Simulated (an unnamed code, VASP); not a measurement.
## Br in VASP and in the unnamed code

The input INCAR:

```
SYSTEM = Br
PREC = Accurate ; ENCUT = 520
EDIFF = 1E-7 ; ISMEAR = 1
SIGMA = 0.3 ; LREAL = .FALSE.
LASPH = .TRUE. ; NELM = 80
ALGO = Normal ; ISIF = 2
LWAVE = .FALSE. ; LCHARG = .FALSE.
NBANDS = 22
```

File KPOINTS:

```
regular mesh
0
G
  9 9 4
  0 0 0
```

Contents of POSCAR:

```
Br
1.0
    3.3280929616     -1.9517224565      0.0000000000
    3.3280929616      1.9517224565      0.0000000000
    0.0000000000      0.0000000000      8.4732333614
Br
4
Direct
    0.8406697304      0.1593302696      0.1209213125
    0.6593302696      0.3406697304      0.6209213125
    0.1593302696      0.8406697304      0.8790786875
    0.3406697304      0.6593302696      0.3790786875
```

Input for the unnamed code:

```yaml
crystal:
  lattice:
    - [3.3280929616, -1.9517224565, 0.0]
    - [3.3280929616, 1.9517224565, 0.0]
    - [0.0, 0.0, 8.4732333614]
  atoms:
    - { symbol: Br, position: [0.8406697304, 0.1593302696, 0.1209213125] }
    - { symbol: Br, position: [0.6593302696, 0.3406697304, 0.6209213125] }
    - { symbol: Br, position: [0.1593302696, 0.8406697304, 0.8790786875] }
    - { symbol: Br, position: [0.3406697304, 0.6593302696, 0.3790786875] }
hamiltonian:
  xc: lda
  pseudopotentials:
    kind: paw
    paw:
      Br: "pseudopotentials/Br.paw"
basis:
  ecutwfc: 420
  fft_grid_basis: typed
kpoints:
  mp_grid: { grid: [9, 9, 4], shift: [0, 0, 0] }
magnetization:
  spin_polarized: false
scf:
  occupations: { method: methfessel_paxton, width: 0.3 }
  lower_state_search: "off"
output:
  stress: true
  write_density: true
  write_potential: true
  elf: true
  volumetric_format: npy
```

Alike in both runs: task single point; functional LDA; k mesh 9 × 9 × 4; occupations methfessel-paxton of order 1, width 0.3 eV; no spin polarisation.

```csv
,VASP,unnamed code
version,VASP 6.6.1,unnamed code
potentials or method,"VASP PAW LDA potentials, release 64 (Br)","plane waves (420 eV) with PAW, scalar-relativistic"
plane-wave cutoff (eV),520,420
valence electrons in the cell,28,28
```

```tsv
	VASP	unnamed code	unnamed code less VASP
pressure (GPa)	0.0	0.0	-0.06
traceless stress, the component that is largest in VASP (GPa)	0.02	0.08	+0.055
```

The unnamed code warns that its potentials were made for another functional, while VASP's fit it. LDA's correlation is that of Perdew and Zunger in VASP and of Perdew and Wang (1992) in the unnamed code. The unnamed code's warnings: smearing energy in gap.

How long it took:

|  | VASP | unnamed code |
| --- | --- | --- |
| wall time | not given | 4.2 s |
| run on | 1 core | 2 threads |
| processor | virtual AMD Turin | Arm Neoverse V2 |
| launch command | `mpirun -np 1 vasp_std > vasp.out` | `dft run input.yaml --threads 2 --pin off --max-ram 5120MiB --backend cpu --events-out ev --progress --plain --runs-dir out` |

Each time is that of a single run on a shared host, so it is rough. A time includes anything else that the run computed. The unnamed code was a development build. These times show the scale of the cost.
